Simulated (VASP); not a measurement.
# SiO2 (P4_2/mnm) in VASP: a series of runs

SiO2 is run at these levels: PBE; tasks: relaxation of the atoms.

All numbers are computed with VASP 6.6.1; they aren't measurements. Logs are shortened: lines on timing, memory, paths and dates and some standing lists are left out, and cuts for length are marked.

**1. The cell of the first run**

It takes space group P4_2/mnm (No. 136, tetragonal). The conventional cell has a = 4.248 Å, b = 4.248 Å, c = 2.717 Å, α = 90.00°, β = 90.00°, γ = 90.00°. Within 2.4 Å of Si (site symmetry mmm) lie 6 O at 1.79 to 1.83 Å. Within 2.4 Å of O (site symmetry m2m) lie 3 Si at 1.79 to 1.83 Å and 1 O at 2.34 Å.

**2. Relaxation of the atoms, PBE (8.17 Å³/atom)**

INCAR

```
SYSTEM = SiO2
PREC     = Accurate       ! precision mode
ENCUT    = 520            ! plane-wave cutoff, eV
EDIFF    = 1E-6           ! SCF threshold, eV
ISMEAR   = -1             ! smearing method
SIGMA    = 0.02           ! smearing width, eV
LREAL    = .FALSE.        ! projectors in reciprocal space
LASPH    = .TRUE.         ! aspherical terms in the spheres
NELM     = 80             ! most SCF steps
ALGO     = Normal         ! electronic algorithm
ISIF     = 2              ! what is computed and relaxed
LWAVE    = .FALSE.        ! write WAVECAR
LCHARG   = .FALSE.        ! write CHGCAR
GGA      = PE             ! functional
IBRION   = 2              ! ionic algorithm
NSW      = 80             ! ionic steps
EDIFFG   = -0.02          ! ionic threshold
```

KPOINTS

```
Automatic mesh
0
G
  7 7 11
  0 0 0
```

POSCAR

```
SiO2
1.0
    4.2484207472      0.0000000000      0.0000000000
    0.0000000000      4.2484207472      0.0000000000
    0.0000000000      0.0000000000      2.7167583653
Si O
2 4
Direct
    0.0000000000      0.0000000000      0.0000000000
    0.5000000000      0.5000000000      0.5000000000
    0.3052551835      0.3052551835      0.0000000000
    0.1947448165      0.8052551835      0.5000000000
    0.6947448165      0.6947448165      0.0000000000
    0.8052551835      0.1947448165      0.5000000000
```

Potentials or basis: VASP PAW PBE potentials, release 64 (Si, O).

Command:

```bash
> cat potpaw_PBE.64/Si/POTCAR potpaw_PBE.64/O/POTCAR > POTCAR
> mpirun -np 1 vasp_std > vasp.out
```

OUTCAR:

```text
SYSTEM = SiO2
   PREC = Accurate
   ENCUT = 520
   EDIFF = 1E-6
   ISMEAR = -1
   LREAL = .FALSE.
   LASPH = .TRUE.
   NELM = 80
   ISIF = 2
   GGA = PE
   IBRION = 2
   NSW = 80
   EDIFFG = -0.02

 ion  position               nearest neighbor table
   1  0.000  0.000  0.000-   4 1.79   6 1.79   4 1.79   6 1.79   5 1.83   3 1.83
   2  0.500  0.500  0.500-   3 1.79   5 1.79   3 1.79   5 1.79   4 1.83   6 1.83
   3  0.305  0.305  0.000-   2 1.79   2 1.79   1 1.83
   4  0.195  0.805  0.500-   1 1.79   1 1.79   2 1.83
   5  0.695  0.695  0.000-   2 1.79   2 1.79   1 1.83
   6  0.805  0.195  0.500-   1 1.79   1 1.79   2 1.83

  LATTYP: Found a simple tetragonal cell.
 ALAT       =     4.2484207472
 C/A-ratio  =     0.6394748842

  Lattice vectors:

 A1 = (   4.2484207472,   0.0000000000,   0.0000000000)
 A2 = (   0.0000000000,   4.2484207472,   0.0000000000)
 A3 = (   0.0000000000,   0.0000000000,   2.7167583653)

Analysis of symmetry for initial positions (statically):
=====================================================================
 Subroutine PRICEL returns:
 Original cell was already a primitive cell.

 Routine SETGRP: Setting up the symmetry group for a
 simple tetragonal supercell.

 Subroutine GETGRP returns: Found 16 space group operations
 (whereof  8 operations were pure point group operations)
 out of a pool of 16 trial point group operations.

The static configuration has the point symmetry D_2h.
 The point group associated with its full space group is D_4h.

Analysis of symmetry for dynamics (positions and initial velocities):
=====================================================================
 Subroutine PRICEL returns:
 Original cell was already a primitive cell.

 Routine SETGRP: Setting up the symmetry group for a
 simple tetragonal supercell.

 Subroutine GETGRP returns: Found 16 space group operations
 (whereof  8 operations were pure point group operations)
 out of a pool of 16 trial point group operations.

The dynamic configuration has the point symmetry D_2h.
 The point group associated with its full space group is D_4h.

 Subroutine INISYM returns: Found 16 space group operations
 (whereof  8 operations are pure point group operations),
 and found     1 'primitive' translations

----------------------------------------------------------------------------------------

                                     Primitive cell

  volume of cell :      49.0350

  direct lattice vectors                    reciprocal lattice vectors
     4.248420747  0.000000000  0.000000000     0.235381583  0.000000000  0.000000000
     0.000000000  4.248420747  0.000000000     0.000000000  0.235381583  0.000000000
     0.000000000  0.000000000  2.716758365     0.000000000  0.000000000  0.368085735

  length of vectors
     4.248420747  4.248420747  2.716758365     0.235381583  0.235381583  0.368085735

  position of ions in fractional coordinates (direct lattice)
     0.000000000  0.000000000  0.000000000
     0.500000000  0.500000000  0.500000000
     0.305255184  0.305255184  0.000000000
     0.194744816  0.805255184  0.500000000
     0.694744816  0.694744816  0.000000000
     0.805255184  0.194744816  0.500000000

  ion indices of the primitive-cell ions
   primitive index   ion index
                 1           1
                 2           2
                 3           3
                 4           4
                 5           5
                 6           6

----------------------------------------------------------------------------------------

 KPOINTS: Automatic mesh

Automatic generation of k-mesh.
 Grid dimensions read from file:
 generate k-points for:    7    7   11

 Generating k-lattice:

  Cartesian coordinates                     Fractional coordinates (reciprocal lattice)
     0.033625940  0.000000000  0.000000000     0.142857143  0.000000000  0.000000000
     0.000000000  0.033625940  0.000000000     0.000000000  0.142857143  0.000000000
     0.000000000  0.000000000  0.033462340     0.000000000  0.000000000  0.090909091

  Length of vectors
     0.033625940  0.033625940  0.033462340

  Shift w.r.t. Gamma in fractional coordinates (k-lattice)
     0.000000000  0.000000000  0.000000000

 Subroutine IBZKPT returns following result:
 ===========================================

 Found     60 irreducible k-points:

 Following reciprocal coordinates:
            Coordinates               Weight
  0.000000  0.000000  0.000000      1.000000
  0.142857  0.000000  0.000000      4.000000
  0.285714  0.000000  0.000000      4.000000
  0.428571  0.000000  0.000000      4.000000
  0.142857  0.142857  0.000000      4.000000
  0.285714  0.142857  0.000000      8.000000
[... 16 lines left out ...]
  0.285714  0.000000  0.181818      8.000000
  0.428571  0.000000  0.181818      8.000000
 [... further k-points ...]
   k-points           NKPTS =     60   k-points in BZ     NKDIM =     60   number of bands    NBANDS=     20
   number of dos      NEDOS =    301   number of ions     NIONS =      6
   total plane-waves  NPLWV =  20480
   dimension x,y,z NGX =    32 NGY =   32 NGZ =   20
   dimension x,y,z NGXF=    64 NGYF=   64 NGZF=   40
   ions per type =               2   4
   NGX,Y,Z   is equivalent  to a cutoff of  12.52, 12.52, 12.24 a.u.
   NGXF,Y,Z  is equivalent  to a cutoff of  25.04, 25.04, 24.48 a.u.
 SYSTEM =  SiO2
   PREC   = accura    normal or accurate (medium, high low for compatibility)
   ISTART =      0    job   : 0-new  1-cont  2-samecut
   ICHARG =      2    charge: 1-file 2-atom 10-const
   ISPIN  =      1    spin polarized calculation?
   LNONCOLLINEAR =      F non collinear calculations
   LSORBIT =      F    spin-orbit coupling
   LASPH  =      T    aspherical Exc in radial PAW
   ENCUT  =  520.0 eV  38.22 Ry    6.18 a.u.   7.90  7.90  5.05*2*pi/ulx,y,z
   NELM   =     80;   NELMIN=  2; NELMDL= -5     # of ELM steps
   EDIFF  = 0.1E-05   stopping-criterion for ELM
   LREAL  =      F    real-space projection
   EDIFFG = -.2E-01   stopping-criterion for IOM
   NSW    =     80    number of steps for IOM
   IBRION =      2    ionic relax: 0-MD 1-quasi-New 2-CG
   NFREE  =      1    steps in history (QN), initial steepest desc. (CG)
   ISIF   =      2    stress and relaxation
   ISYM   =      2    0-nonsym 1-usesym 2-fastsym
   POTIM  = 0.5000    time-step for ionic-motion
   TEBEG  =    0.0;   TEEND  =   0.0 temperature during run
   PSTRESS=    0.0 pullay stress
   NELECT =      32.0000    total number of electrons
   NUPDOWN=      -1.0000    fix difference up-down
   EMIN   =  10.00;   EMAX   =-10.00  energy-range for DOS
   EFERMI =   0.00;   METHOD = LEGACY
   ISMEAR =    -1;   SIGMA  =   0.02  broadening in eV -4-tet -1-fermi 0-gaus
   EFERMI_NEDOS =   21; number of points for ismear=-14 and -15
   IALGO  =     38    algorithm
   IMIX   =      4    mixing-type and parameters
     AMIX     =   0.40;   BMIX     =  1.00
     AMIX_MAG =   1.60;   BMIX_MAG =  1.00
  volume/ion in A,a.u.               =       8.17        55.15
  Fermi-wavevector in a.u.,A,eV,Ry     =   1.420004  2.683418 27.434930  2.016410
  Thomas-Fermi vector in A             =   2.540965
   LORBIT       =      0    0 simple, 1 ext, 2 COOP (PROOUT), +10 PAW based schemes
   GGA     = PE    functional components
   LHFCALC =     F    Hartree Fock is set to
   AEXX    =    0.0000 exact exchange contribution
   IVDW    =     0    specifies the selected vdW correction
   LEPSILON=     F    determine dielectric tensor
   LRPA    =     F    only Hartree local field effects (RPA)
 conjugate gradient relaxation of ions
 non-spin polarized calculation
  energy-cutoff  :      520.00
  volume of cell :       49.03
 maximum number of plane-waves:      1336
 NGX is ok and might be reduce to    32

--------------------------------------- Ionic step        1  -------------------------------------------

 number of electron      32.0000004 magnetization

 Free energy of the ion-electron system (eV)
  ---------------------------------------------------
  ext. energy  EPLUGINS =         0.00000000
  ---------------------------------------------------
  free energy    TOTEN  =       -46.29780929 eV

  energy without entropy =      -46.29780929  energy(sigma->0) =      -46.29780929

------------------------ aborting loop because EDIFF is reached ----------------------------------------

  FORCE on cell =-STRESS in cart. coord.  units (eV):
  Direction    XX          YY          ZZ          XY          YZ          ZX
  --------------------------------------------------------------------------------------
  -------------------------------------------------------------------------------------
  Total       -1.4930988     -1.4930988     -2.0715253     -0.0000000      0.0000000      0.0000000
  in kB      -48.7857592    -48.7857592    -67.6853656     -0.0000000      0.0000000      0.0000000
  external PRESSURE =     -55.0856280 kB  Pullay stress =       0.0000000 kB
[... 65 lines left out ...]
  energy  without entropy=      -46.3045094681  energy(sigma->0) =      -46.30450947

--------------------------------------- Ionic step        3  -------------------------------------------

 number of electron      31.9999999 magnetization

 Free energy of the ion-electron system (eV)
  ---------------------------------------------------
  ext. energy  EPLUGINS =         0.00000000
  ---------------------------------------------------
  free energy    TOTEN  =       -46.30570065 eV

  energy without entropy =      -46.30570065  energy(sigma->0) =      -46.30570065

 E-fermi :   7.9124     XC(G=0): -12.0027

 val. band max:        7.5334444291   @ k =   0.0000   0.0000   0.0000
 cond. band min:      12.2722644648   @ k =   0.0000   0.0000   0.0000
 fundamental gap:      4.7388200357
 Fermi energy:         7.9123897003

 k-point     1 :       0.0000    0.0000    0.0000
  band No.  band energies     occupation
      1     -14.5169      2.00000
      2     -11.1159      2.00000
      3     -11.1159      2.00000
      4     -10.9626      2.00000
      5      -2.9708      2.00000
      6       1.4217      2.00000
[... 12 lines left out ...]
     19      15.6078      0.00000
[... 513 lines left out ...]
      4     -10.5120      2.00000
      5      -1.4839      2.00000
      6      -0.6941      2.00000
[... 12 lines left out ...]
     19      17.5429      0.00000
     20      17.7622      0.00000

 [... further k-points ...]

------------------------ aborting loop because EDIFF is reached ----------------------------------------

  FORCE on cell =-STRESS in cart. coord.  units (eV):
  Direction    XX          YY          ZZ          XY          YZ          ZX
  --------------------------------------------------------------------------------------
  -------------------------------------------------------------------------------------
  Total       -1.0338480     -1.0338480     -2.1325346      0.0000000      0.0000000      0.0000000
  in kB      -33.7801240    -33.7801240    -69.6787922      0.0000000      0.0000000      0.0000000
  external PRESSURE =     -45.7463468 kB  Pullay stress =       0.0000000 kB
[... 21 lines left out ...]
  FREE ENERGIE OF THE ION-ELECTRON SYSTEM (eV)
  ---------------------------------------------------
  free  energy   TOTEN  =       -46.3057006464 eV

  energy  without entropy=      -46.3057006463  energy(sigma->0) =      -46.30570065

 reached required accuracy - stopping structural energy minimisation
```

Wall time 51 s (1 thread of Intel Xeon 8481C, shared host); peak memory 0.18 GiB.

Results:

- Free energy: -46.3057 eV
- Energy gained by relaxing: 1.3 meV/atom
- Ionic steps: 3
- Pressure after relaxing: -4.6 GPa
- Band gap on the k mesh: 4.74 eV

Stress tensor (GPa, compression positive):
```
-3.38  0.00  0.00
 0.00 -3.38  0.00
 0.00  0.00 -6.97
```

The path:
```
step  energy change (eV)  largest force (eV/Å)  pressure (GPa)
   1              0.0000                0.3351           -5.51
   2             -0.0067                0.1347           -4.19
   3             -0.0079                0.0001           -4.57
```

Final structure:
```
Si O
1.0
     4.24842    0.00000    0.00000
     0.00000    4.24842    0.00000
     0.00000    0.00000    2.71676
Si O
2 4
Cartesian
  0.0000 0.0000 0.0000
  2.1242 2.1242 1.3584
  1.3051 1.3051 0.0000
  0.8191 3.4293 1.3584
  2.9433 2.9433 0.0000
  3.4293 0.8191 1.3584
```

A k mesh can miss the band edges.

**3. Relaxation of the atoms, PBE (z stretched by +1 %)**

Edit INCAR of step 2 so:

```diff
@@ -3,3 +3,3 @@
 ENCUT    = 520            ! plane-wave cutoff, eV
-EDIFF    = 1E-6           ! SCF threshold, eV
+EDIFF    = 1E-7           ! SCF threshold, eV
 ISMEAR   = -1             ! smearing method
@@ -8,3 +8,3 @@
 LASPH    = .TRUE.         ! aspherical terms in the spheres
-NELM     = 80             ! most SCF steps
+NELM     = 100            ! most SCF steps
 ALGO     = Normal         ! electronic algorithm
```

KPOINTS is that of step 2.

Edit POSCAR of step 2 so:

```diff
@@ -2,5 +2,5 @@
 1.0
-    4.2484207472      0.0000000000      0.0000000000
-    0.0000000000      4.2484207472      0.0000000000
-    0.0000000000      0.0000000000      2.7167583653
+    4.1667000000      0.0000000000      0.0000000000
+    0.0000000000      4.1667000000      0.0000000000
+    0.0000000000      0.0000000000      2.6911450000
 Si O
```

Potentials or basis: VASP PAW PBE potentials, release 64 (Si, O).

Command:

```bash
> cat potpaw_PBE.64/Si/POTCAR potpaw_PBE.64/O/POTCAR > POTCAR
> mpirun -np 1 vasp_std > vasp.out
```

It took 29 s on 1 thread of Intel Xeon (Emerald Rapids), shared host; peak memory 0.18 GiB.

Results (log left out):

```yaml
Free_energy: -46.2673 eV
Pressure_after_relaxing: 8.9 GPa
Largest_force_after_relaxing: 0.006 eV/Å
Band_gap_on_the_k_mesh: 5.47 eV
```

Forces on the atoms (eV/Å):
```
Si   0.000  0.000  0.000
Si   0.000  0.000  0.000
O   -0.004 -0.004  0.000
O    0.004 -0.004  0.000
O    0.004  0.004  0.000
O   -0.004  0.004  0.000
```

Stress tensor (GPa, compression positive):
```
10.11  0.00  0.00
 0.00 10.11  0.00
 0.00  0.00  6.57
```

Final structure:
```cif
data_structure
_symmetry_space_group_name_H-M 'P 1'
_symmetry_Int_Tables_number 1
_cell_length_a 4.1667
_cell_length_b 4.1667
_cell_length_c 2.6911
_cell_angle_alpha 90.000
_cell_angle_beta 90.000
_cell_angle_gamma 90.000
_cell_volume 46.72
loop_
_atom_site_label
_atom_site_type_symbol
_atom_site_fract_x
_atom_site_fract_y
_atom_site_fract_z
_atom_site_occupancy
Si1 Si 0.00000 0.00000 0.00000 1
Si2 Si 0.50000 0.50000 0.50000 1
O1 O 0.30526 0.30526 0.00000 1
O2 O 0.19474 0.80526 0.50000 1
O3 O 0.69474 0.69474 0.00000 1
O4 O 0.80526 0.19474 0.50000 1
```

Levels at points of the mesh, in eV from the valence-band top:
| k point | band 13 | band 14 | band 15 | band 16 | band 17 | band 18 | band 19 | band 20 |
| --- | --- | --- | --- | --- | --- | --- | --- | --- |
| (0.00, 0.00, 0.00) | -2.53 | -0.88 | -0.88 | 0.00 | 5.47 | 6.53 | 8.29 | 8.29 |

Caveat: the cell differs from its parent crystal (z stretched by +1 %); the relaxation stopped at its first step, so nothing moved. A k mesh can miss the band edges.
